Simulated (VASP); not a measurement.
Input of a VASP 6.6.1 run:

File INCAR:

```
  ALGO = Normal
  EDIFF = 1E-6
  ENCUT = 500
  GGA = PS
  GGA_COMPAT = False
  ISIF = 2
  ISMEAR = 0
  LASPH = True
  LCHARG = False
  LREAL = False
  LWAVE = False
  NBANDS = 15
  NELM = 120
  PREC = Accurate
  SIGMA = 0.05
```

KPOINTS

```
k-points
0
Gamma
  6 6 6
```

The input POSCAR:

```
RaSe
1.0
    0.0000000000      3.7644123224      3.7644123224
    3.7644123224      0.0000000000      3.7644123224
    3.7644123224      3.7644123224      0.0000000000
Ra Se
1 1
Direct
    0.0000000000      0.0000000000      0.0000000000
    0.2500000000      0.2500000000      0.2500000000
```

Potentials or basis: VASP PAW PBE potentials, release 64 (Ra_sv, Se).

Command:

```sh
$ cat potpaw_PBE.64/Ra_sv/POTCAR potpaw_PBE.64/Se/POTCAR > POTCAR
$ mpirun -np 1 vasp_std > vasp.out
```

Question: Predict the band gap on the k mesh.

Answer: 1.87 eV (least direct gap 2.50 eV).

Question: What does it give for the pressure?

Answer: -1.0 GPa.

Caveat: the PAW data sets were made with another functional, which shifts forces and pressure a little; spin-orbit coupling is left out, which moves the levels of the heavy elements. A k mesh can miss the band edges.

The PBEsol single point behind this (2 atoms in its input) took 37 s (wall time) on one MPI rank of Intel Xeon Platinum 8259CL (Skylake/Cascade Lake). The host was shared with other jobs, which can slow a run.
